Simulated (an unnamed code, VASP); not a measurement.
## Two plane-wave programs on Ti3Br

```
CELL_PARAMETERS angstrom
3.07147 0.00000 0.00000
0.00000 3.07147 0.00000
0.00000 0.00000 7.92819
ATOMIC_POSITIONS crystal
Ti 0.00000 0.00000 0.76371
Ti 0.00000 0.00000 0.23629
Ti 0.50000 0.50000 0.00000
Br 0.50000 0.50000 0.50000
```

Change from the starting cell: species swapped into the MnFe3 type (P4/mmm, No. 123).

Alike in both runs: functional PBE; k mesh 6 × 6 × 4; occupations gaussian, width 0.1 eV; collinear spin.

The unnamed code relaxed the structure, and its values are those at the end. VASP's run is a single point on that final structure, the one shown.

|  | VASP | unnamed code |
| --- | --- | --- |
| version | VASP 6.6.1 | unnamed code |
| potentials or method | VASP PAW PBE potentials, release 64 (Ti_sv, Br) | scalar-relativistic, plane waves, PAW |
| plane-wave cutoff (eV) | 520 | 420 |
| valence electrons in the cell | 43 | 43 |

|  | VASP | unnamed code | unnamed code less VASP |
| --- | --- | --- | --- |
| gap on the k mesh at the Fermi level (eV) | none | none | - |
| pressure (GPa) | -0.1 | -0.1 | +0.08 |
| rms of the force components (eV/Å) | 0.010 | 0.005 | -0.0049 |
| net moment per atom (μB) | 0.00 | 0.00 | 0.000 |

A gap of «none» marks a metal or a gap that the smearing closes. The unnamed code's warnings: seeded moment not kept.

How long it took:

- unnamed code: 47 s of wall time on 1 thread of an AMD EPYC 9R45 (Zen 5), started by `dft run input.yaml --threads 1 --pin off --max-ram 2560MiB --backend cpu --events-out ev --progress --plain --runs-dir out`.

Each time is that of a single run on a host shared with other jobs, which can slow it. The unnamed code's time covers its whole relaxation, of 15 steps. The unnamed code was a development build.
